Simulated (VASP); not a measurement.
A run of VASP 6.6.1 is set up as follows.

The input INCAR:

```
SYSTEM = Co
ALGO = Normal
EDIFF = 1E-7
ENCUT = 520
GGA = PE
ISIF = 2
ISMEAR = -1
ISPIN = 2
LASPH = .True.
LCHARG = .False.
LMAXMIX = 4
LORBIT = 11
LREAL = .False.
LWAVE = .False.
MAGMOM = 2 2 2 2 2 2
NBANDS = 40
NELM = 150
PREC = Accurate
SIGMA = 0.05
```

KPOINTS

```
k-points
0
Gamma
  7 7 7
  0 0 0
```

The input POSCAR:

```
Co
1.0
    0.0000000000      3.1738884328      3.1738884328
    3.1738884328      0.0000000000      3.1738884328
    3.1738884328      3.1738884328      0.0000000000
Co
6
Direct
    0.1250000000      0.1250000000      0.1250000000
    0.6250000000      0.1250000000      0.1250000000
    0.1250000000      0.6250000000      0.1250000000
    0.1250000000      0.1250000000      0.6250000000
    0.5000000000      0.5000000000      0.5000000000
    0.7500000000      0.7500000000      0.7500000000
```

Potentials or basis: VASP PAW PBE potentials, release 64 (Co).

Launch:

```bash
$ cat potpaw_PBE.64/Co/POTCAR > POTCAR
$ mpirun -np 1 vasp_std > vasp.out
```

Estimate the site moments.

Co +1.60, +1.70 (each value once) μB.

Predict the net moment.

9.74 μB per cell.

The PBE single point behind this (6 atoms in its input) needed 2 min of wall time on one MPI rank of AMD EPYC 9R45 (Zen 5). The host was shared with other jobs.
